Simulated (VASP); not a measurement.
# MgCdSeS2 (Immm) in VASP: a series of runs

The runs below take MgCdSeS2 through relaxation of cell and atoms, single point, with PBE.

Program: VASP 6.6.1. These are calculated values, not measurements. Logs are shortened: lines on timing, memory, paths and dates and some standing lists are left out, and cuts for length are marked.

### Step 1. The cell of the first run

The structure is orthorhombic, space group Immm (No. 71). Conventional cell: a = 4.906 Å, b = 6.014 Å, c = 9.227 Å, α = 90.00°, β = 90.00°, γ = 90.00°. Mg (site symmetry mmm) has 2 Se at 2.45 Å and 2 Cd at 3.01 Å and 4 S at 3.17 Å within 3.2 Å. Cd (site symmetry mmm) has 2 S at 2.61 Å and 2 Mg at 3.01 Å within 3.4 Å. Se (site symmetry mmm) has 2 S at 2.01 Å and 2 Mg at 2.45 Å within 2.7 Å. Within 2.7 Å of S (site symmetry mm2) lie 1 Se at 2.01 Å and 1 Cd at 2.61 Å.

The cell was generated, and may not be a known phase.

### Step 2. Relaxation of cell and atoms, PBE

Input file INCAR:

```
SYSTEM = MgCdSeS2
  PREC = Accurate
  ENCUT = 600
  EDIFF = 1E-6
  ISMEAR = 0
  SIGMA = 0.1
  LREAL = .FALSE.
  LASPH = .TRUE.
  NELM = 80
  ALGO = Normal
  ISIF = 3
  LWAVE = .FALSE.
  LCHARG = .FALSE.
  GGA = PE
  IBRION = 2
  NSW = 90
  EDIFFG = -0.04
```

Input file KPOINTS:

```
regular mesh
0
G
  4 4 4
  0 0 0
```

Input file POSCAR:

```
MgCdSeS2
1.0
   -2.4531026700      3.0069593300      4.6133275300
    2.4531026700     -3.0069593300      4.6133275300
    2.4531026700      3.0069593300     -4.6133275300
Mg Cd Se S
1 1 1 2
Direct
    0.0000000000      0.5000000000      0.5000000000
    0.5000000000      0.5000000000      0.0000000000
    0.0000000000      0.0000000000      0.0000000000
    0.7825578600      0.7825578600      0.0000000000
    0.2174421400      0.2174421400      0.0000000000
```

Potentials or basis: VASP PAW PBE potentials, release 64 (Mg, Cd, Se, S).

Started as:

```console
> cat potpaw_PBE.64/Mg/POTCAR potpaw_PBE.64/Cd/POTCAR potpaw_PBE.64/Se/POTCAR potpaw_PBE.64/S/POTCAR > POTCAR
> mpirun -np 1 vasp_std > vasp.out
```

OUTCAR:

```text
SYSTEM = MgCdSeS2
   PREC = Accurate
   ENCUT = 600
   EDIFF = 1E-6
   ISMEAR = 0
   LREAL = .FALSE.
   LASPH = .TRUE.
   NELM = 80
   ISIF = 3
   GGA = PE
   IBRION = 2
   NSW = 90
   EDIFFG = -0.04

 ion  position               nearest neighbor table
   1  0.000  0.500  0.500-   3 2.45   3 2.45   2 3.01   2 3.01   5 3.17   5 3.17   4 3.17   4 3.17

   2  0.500  0.500  0.000-   4 2.61   5 2.61   1 3.01   1 3.01
   3  0.000  0.000  0.000-   4 2.01   5 2.01   1 2.45   1 2.45
   4  0.783  0.783  0.000-   3 2.01   2 2.61   1 3.17   1 3.17
   5  0.217  0.217  0.000-   3 2.01   2 2.61   1 3.17   1 3.17

  LATTYP: Found a body centered orthorhombic cell.
 ALAT       =     4.9062053400
 B/A-ratio  =     1.2257780185
 C/A-ratio  =     1.8806092327

  Lattice vectors:

 A1 = (  -2.4531026700,   3.0069593300,   4.6133275300)
 A2 = (   2.4531026700,  -3.0069593300,   4.6133275300)
 A3 = (   2.4531026700,   3.0069593300,  -4.6133275300)

Analysis of symmetry for initial positions (statically):
=====================================================================
 Subroutine PRICEL returns:
 Original cell was already a primitive cell.

 Routine SETGRP: Setting up the symmetry group for a
 body centered orthorhombic supercell.

 Subroutine GETGRP returns: Found  8 space group operations
 (whereof  8 operations were pure point group operations)
 out of a pool of  8 trial point group operations.

The static configuration has the point symmetry D_2h.

Analysis of symmetry for dynamics (positions and initial velocities):
=====================================================================
 Subroutine PRICEL returns:
 Original cell was already a primitive cell.

 Routine SETGRP: Setting up the symmetry group for a
 body centered orthorhombic supercell.

 Subroutine GETGRP returns: Found  8 space group operations
 (whereof  8 operations were pure point group operations)
 out of a pool of  8 trial point group operations.

The dynamic configuration has the point symmetry D_2h.

 Subroutine INISYM returns: Found  8 space group operations
 (whereof  8 operations are pure point group operations),
 and found     1 'primitive' translations

----------------------------------------------------------------------------------------

                                     Primitive cell

  volume of cell :     136.1186

  direct lattice vectors                    reciprocal lattice vectors
    -2.453102670  3.006959330  4.613327530     0.000000000  0.166280932  0.108381639
     2.453102670 -3.006959330  4.613327530     0.203823511  0.000000000  0.108381639
     2.453102670  3.006959330 -4.613327530     0.203823511  0.166280932  0.000000000

  length of vectors
     6.028458179  6.028458179  6.028458179     0.198484075  0.230847576  0.263046331

  position of ions in fractional coordinates (direct lattice)
     0.000000000  0.500000000  0.500000000
     0.500000000  0.500000000  0.000000000
     0.000000000  0.000000000  0.000000000
     0.782557860  0.782557860  0.000000000
     0.217442140  0.217442140  0.000000000

  ion indices of the primitive-cell ions
   primitive index   ion index
                 1           1
                 2           2
                 3           3
                 4           4
                 5           5

----------------------------------------------------------------------------------------

 KPOINTS: regular mesh

Automatic generation of k-mesh.
 Grid dimensions read from file:
 generate k-points for:    4    4    4

 Generating k-lattice:

  Cartesian coordinates                     Fractional coordinates (reciprocal lattice)
     0.000000000  0.041570233  0.027095410     0.250000000 -0.000000000  0.000000000
     0.050955878  0.000000000  0.027095410     0.000000000  0.250000000  0.000000000
     0.050955878  0.041570233  0.000000000     0.000000000 -0.000000000  0.250000000

  Length of vectors
     0.049621019  0.057711894  0.065761583

  Shift w.r.t. Gamma in fractional coordinates (k-lattice)
     0.000000000  0.000000000  0.000000000

 Subroutine IBZKPT returns following result:
 ===========================================

 Found     18 irreducible k-points:

 Following reciprocal coordinates:
            Coordinates               Weight
  0.000000  0.000000  0.000000      1.000000
  0.250000 -0.000000  0.000000      4.000000
  0.500000 -0.000000  0.000000      2.000000
 -0.000000  0.250000  0.000000      4.000000
  0.250000  0.250000  0.000000      8.000000
  0.500000  0.250000  0.000000      8.000000
[... 10 lines left out ...]
 -0.250000 -0.250000  0.250000      2.000000
  0.500000  0.500000  0.500000      1.000000
   k-points           NKPTS =     18   k-points in BZ     NKDIM =     18   number of bands    NBANDS=     20
   number of dos      NEDOS =    301   number of ions     NIONS =      5
   total plane-waves  NPLWV = 110592
   dimension x,y,z NGX =    48 NGY =   48 NGZ =   48
   dimension x,y,z NGXF=    96 NGYF=   96 NGZF=   96
   ions per type =               1   1   1   2
   NGX,Y,Z   is equivalent  to a cutoff of  13.24, 13.24, 13.24 a.u.
   NGXF,Y,Z  is equivalent  to a cutoff of  26.47, 26.47, 26.47 a.u.
 SYSTEM =  MgCdSeS2
   PREC   = accura    normal or accurate (medium, high low for compatibility)
   ISTART =      0    job   : 0-new  1-cont  2-samecut
   ICHARG =      2    charge: 1-file 2-atom 10-const
   ISPIN  =      1    spin polarized calculation?
   LNONCOLLINEAR =      F non collinear calculations
   LSORBIT =      F    spin-orbit coupling
   LASPH  =      T    aspherical Exc in radial PAW
   ENCUT  =  600.0 eV  44.10 Ry    6.64 a.u.  12.04 12.04 12.04*2*pi/ulx,y,z
   NELM   =     80;   NELMIN=  2; NELMDL= -5     # of ELM steps
   EDIFF  = 0.1E-05   stopping-criterion for ELM
   LREAL  =      F    real-space projection
   EDIFFG = -.4E-01   stopping-criterion for IOM
   NSW    =     90    number of steps for IOM
   IBRION =      2    ionic relax: 0-MD 1-quasi-New 2-CG
   NFREE  =      1    steps in history (QN), initial steepest desc. (CG)
   ISIF   =      3    stress and relaxation
   ISYM   =      2    0-nonsym 1-usesym 2-fastsym
   POTIM  = 0.5000    time-step for ionic-motion
   TEBEG  =    0.0;   TEEND  =   0.0 temperature during run
   PSTRESS=    0.0 pullay stress
   NELECT =      32.0000    total number of electrons
   NUPDOWN=      -1.0000    fix difference up-down
   EMIN   =  10.00;   EMAX   =-10.00  energy-range for DOS
   EFERMI =   0.00;   METHOD = LEGACY
   ISMEAR =     0;   SIGMA  =   0.10  broadening in eV -4-tet -1-fermi 0-gaus
   EFERMI_NEDOS =   21; number of points for ismear=-14 and -15
   IALGO  =     38    algorithm
   IMIX   =      4    mixing-type and parameters
     AMIX     =   0.40;   BMIX     =  1.00
     AMIX_MAG =   1.60;   BMIX_MAG =  1.00
  volume/ion in A,a.u.               =      27.22       183.71
  Fermi-wavevector in a.u.,A,eV,Ry     =   1.010382  1.909345 13.889806  1.020872
  Thomas-Fermi vector in A             =   2.143368
   LORBIT       =      0    0 simple, 1 ext, 2 COOP (PROOUT), +10 PAW based schemes
   GGA     = PE    functional components
   LHFCALC =     F    Hartree Fock is set to
   AEXX    =    0.0000 exact exchange contribution
   IVDW    =     0    specifies the selected vdW correction
   LEPSILON=     F    determine dielectric tensor
   LRPA    =     F    only Hartree local field effects (RPA)
 conjugate gradient relaxation of ions
 non-spin polarized calculation
 Gauss-broadening in eV      SIGMA  =   0.10
  energy-cutoff  :      600.00
  volume of cell :      136.12
 maximum number of plane-waves:      4560
   NGX = 25   NGY = 25   NGZ = 25

--------------------------------------- Ionic step        1  -------------------------------------------

 number of electron      32.0000002 magnetization

 Free energy of the ion-electron system (eV)
  ---------------------------------------------------
  ext. energy  EPLUGINS =         0.00000000
  ---------------------------------------------------
  free energy    TOTEN  =       -10.79113058 eV

  energy without entropy =      -10.77653261  energy(sigma->0) =      -10.78383159

------------------------ aborting loop because EDIFF is reached ----------------------------------------

  FORCE on cell =-STRESS in cart. coord.  units (eV):
  Direction    XX          YY          ZZ          XY          YZ          ZX
  --------------------------------------------------------------------------------------
  -------------------------------------------------------------------------------------
  Total        4.2649656     -0.1715970     24.5125027     -0.0000000      0.0000000      0.0000000
  in kB       50.2005590     -2.0197743    288.5231576     -0.0000000      0.0000000      0.0000000
  external PRESSURE =     112.2346474 kB  Pullay stress =       0.0000000 kB
[... 24 lines left out ...]
  energy  without entropy=      -10.7765326058  energy(sigma->0) =      -10.78383159

--------------------------------------- Ionic step        2  -------------------------------------------

 number of electron      32.0000002 magnetization

 E-fermi :  -0.3651     XC(G=0):  -7.4661

 val. band max:       -0.3853027862   @ k =   0.2500   0.5000   0.0000
 cond. band min:      -0.3612427821   @ k =   0.5000  -0.0000   0.0000
 fundamental gap:      0.0240600041
 Fermi energy:        -0.3651118513

 k-point     1 :       0.0000    0.0000    0.0000
  band No.  band energies     occupation
      1     -12.7912      2.00000
      2     -11.1765      2.00000
      3     -11.0704      2.00000
      4      -8.4598      2.00000
      5      -8.3262      2.00000
      6      -8.2927      2.00000
[... 12 lines left out ...]
     19       2.4920      0.00000
[... 461 lines left out ...]
  FREE ENERGIE OF THE ION-ELECTRON SYSTEM (eV)
  ---------------------------------------------------
  free  energy   TOTEN  =       -12.6612952831 eV

  energy  without entropy=      -12.6295742937  energy(sigma->0) =      -12.64543479

[... ionic steps 4 to 11 ...]

--------------------------------------- Ionic step       12  -------------------------------------------

 number of electron      32.0000002 magnetization

------------------------ aborting loop because EDIFF is reached ----------------------------------------

  FORCE on cell =-STRESS in cart. coord.  units (eV):
  Direction    XX          YY          ZZ          XY          YZ          ZX
  --------------------------------------------------------------------------------------
  -------------------------------------------------------------------------------------
  Total       -0.2158745      0.0400299     -0.3317301     -0.0000000      0.0000000      0.0000000
  in kB       -2.3553620      0.4367583     -3.6194381     -0.0000000      0.0000000      0.0000000
  external PRESSURE =      -1.8460139 kB  Pullay stress =       0.0000000 kB
[... 63 lines left out ...]
  energy  without entropy=      -13.2023441447  energy(sigma->0) =      -13.21184258

--------------------------------------- Ionic step       14  -------------------------------------------

 number of electron      32.0000002 magnetization

 Free energy of the ion-electron system (eV)
  ---------------------------------------------------
  ext. energy  EPLUGINS =         0.00000000
  ---------------------------------------------------
  free energy    TOTEN  =       -13.22201962 eV

  energy without entropy =      -13.20332691  energy(sigma->0) =      -13.21267327

 E-fermi :   0.9498     XC(G=0):  -8.0558

 val. band max:        0.9246164043   @ k =  -0.2500  -0.2500   0.2500
 cond. band min:       1.0077729385   @ k =   0.2500   0.2500   0.2500
 fundamental gap:      0.0831565342
 Fermi energy:         0.9498391233

 k-point     1 :       0.0000    0.0000    0.0000
  band No.  band energies     occupation
      1     -13.1020      2.00000
      2     -10.6143      2.00000
      3     -10.4196      2.00000
      4      -7.5940      2.00000
      5      -7.5153      2.00000
      6      -7.4742      2.00000
[... 12 lines left out ...]
     19       4.4237      0.00000
[... 422 lines left out ...]
  FREE ENERGIE OF THE ION-ELECTRON SYSTEM (eV)
  ---------------------------------------------------
  free  energy   TOTEN  =       -13.2220196223 eV

  energy  without entropy=      -13.2033269087  energy(sigma->0) =      -13.21267327

 reached required accuracy - stopping structural energy minimisation
```

Wall time 7 min (1 thread of Intel Xeon 6975P-C (Granite Rapids), shared host); peak memory 0.38 GiB.

Results:

* Free energy: -13.2220 eV
* Relaxed volume: 29.25 Å³/atom
* Relaxed cell: a = 6.189 Å, b = 6.189 Å, c = 6.189 Å, α = 131.65°, β = 121.42°, γ = 79.28°
* Space group after relaxing (to 0.1 Å): Immm (No. 71)
* Energy gained by relaxing: 486.2 meV/atom
* Ionic steps: 14
* Pressure after relaxing: 0.0 GPa
* Largest force after relaxing: 0.029 eV/Å
* Band gap on the k mesh: 0.01 eV (least direct gap 0.07 eV)

Forces in eV/Å, atoms in the order of the input:
```
Mg   0.000  0.000  0.000
Cd   0.000  0.000  0.000
Se   0.000  0.000  0.000
S    0.000  0.000 -0.029
S    0.000  0.000  0.029
```

Stress tensor (GPa, compression positive):
```
-0.08  0.00  0.00
 0.00  0.07  0.00
 0.00  0.00 -0.01
```

Step by step:
| step | energy change (eV) | largest force (eV/Å) | pressure (GPa) | volume (Å³) |
| --- | --- | --- | --- | --- |
| 1 | 0.0000 | 7.2004 | 11.22 | 136.12 |
| 2 | -0.8636 | 0.3895 | -5.02 | 174.95 |
| 3 | -1.8702 | 0.9407 | -2.24 | 153.09 |
| 4 | -1.8980 | 1.1292 | -1.75 | 151.59 |
| 5 | -1.9091 | 1.4759 | -0.87 | 149.33 |
| 6 | -1.9101 | 1.4236 | -1.00 | 149.64 |
| 7 | -2.2239 | 1.3220 | -0.49 | 147.41 |
| 8 | -2.3791 | 0.5491 | 1.15 | 144.62 |
| 9 | -2.3809 | 0.6866 | 0.89 | 144.93 |
| 10 | -2.4235 | 0.2646 | -0.19 | 147.59 |
| 11 | -2.4280 | 0.0558 | 0.01 | 146.93 |
| 12 | -2.4301 | 0.0557 | -0.18 | 146.84 |
| 13 | -2.4302 | 0.0365 | -0.15 | 146.86 |
| 14 | -2.4309 | 0.0285 | 0.00 | 146.27 |

Final structure:
```cif
data_structure
_symmetry_space_group_name_H-M 'P 1'
_symmetry_Int_Tables_number 1
_cell_length_a 6.1887
_cell_length_b 6.1887
_cell_length_c 6.1887
_cell_angle_alpha 131.648
_cell_angle_beta 121.424
_cell_angle_gamma 79.285
_cell_volume 146.27
loop_
_atom_site_label
_atom_site_type_symbol
_atom_site_fract_x
_atom_site_fract_y
_atom_site_fract_z
_atom_site_occupancy
Mg1 Mg 0.00000 0.50000 0.50000 1
Cd1 Cd 0.50000 0.50000 0.00000 1
Se1 Se 0.00000 0.00000 0.00000 1
S1 S 0.74527 0.74527 0.00000 1
S2 S 0.25473 0.25473 0.00000 1
```

Caveat: the smearing spreads over this small gap. A k mesh can miss the band edges.

### Step 3. Single point, PBE

This run uses another cell than the first one, of 29.31 Å³/atom.

Input file INCAR:

```
SYSTEM = MgCdSeS2
PREC     = Accurate       ! precision mode
ENCUT    = 520            ! plane-wave cutoff, eV
EDIFF    = 1E-6           ! SCF threshold, eV
ISMEAR   = 0              ! smearing method
SIGMA    = 0.1            ! smearing width, eV
LREAL    = .False.        ! projectors in reciprocal space
LASPH    = .True.         ! aspherical terms in the spheres
NELM     = 80             ! most SCF steps
ALGO     = Normal         ! electronic algorithm
ISIF     = 2              ! what is computed and relaxed
LWAVE    = .False.        ! write WAVECAR
LCHARG   = .True.         ! write CHGCAR
GGA      = PE             ! functional
LELF     = .True.         ! ELF
LVHAR    = .True.       
NBANDS   = 24             ! bands
```

Input file KPOINTS:

```
regular mesh
0
Gamma
  10 10 10
  0 0 0
```

Input file POSCAR:

```
MgCdSeS2
1.0
   -2.5308093648      3.0417307422      4.7589281384
    2.5308093648     -3.0417307422      4.7589281384
    2.5308093648      3.0417307422     -4.7589281384
Mg Cd Se S
1 1 1 2
Direct
    0.0000000000      0.5000000000      0.5000000000
    0.5000000000      0.5000000000      0.0000000000
    0.0000000000      0.0000000000      0.0000000000
    0.7442980911      0.7442980911      0.0000000000
    0.2557019089      0.2557019089      0.0000000000
```

Potentials or basis: VASP PAW PBE potentials, release 64 (Mg, Cd, Se, S).

Started as:

```console
> cat potpaw_PBE.64/Mg/POTCAR potpaw_PBE.64/Cd/POTCAR potpaw_PBE.64/Se/POTCAR potpaw_PBE.64/S/POTCAR > POTCAR
> mpirun -np 1 vasp_std > vasp.out
```

Wall time 6.7 min (1 thread of Intel Xeon 6975P-C (Granite Rapids), shared host); peak memory 0.84 GiB.

Results (log left out):

```
Free energy            : -13.1945 eV
Pressure               : 0.1 GPa
Largest force          : 0.090 eV/Å
Band gap on the k mesh : zero (bands 16 and 17 overlap by 0.14 eV)
```

Forces on the atoms (eV/Å):
```
Mg   0.000  0.000  0.000
Cd   0.000  0.000  0.000
Se   0.000  0.000  0.000
S    0.000  0.000  0.090
S    0.000  0.000 -0.090
```

Stress tensor (GPa, compression positive):
```
-0.03  0.00  0.00
 0.00 -0.05  0.00
 0.00  0.00  0.36
```

Levels at points of the mesh, in eV from the Fermi level:
```csv
k point,band 14,band 15,band 16,band 17,band 18,band 19
"(0.00, 0.00, 0.00)",-1.27,-0.69,-0.34,1.07,2.85,3.50
"(0.50, 0.00, 0.00)",-1.24,-0.44,-0.14,0.39,0.52,4.13
"(0.00, 0.50, 0.00)",-1.62,-0.53,-0.04,0.14,1.84,2.85
"(0.50, 0.50, 0.00)",-0.66,-0.50,-0.18,2.58,2.67,2.82
"(0.50, 0.50, 0.50)",-0.39,-0.27,-0.17,0.76,2.29,2.90
```

Caveat: semilocal functionals underestimate gaps, and a narrow one can read as zero.

The gap in the log of VASP goes by the Fermi energy; the results here count the filled bands.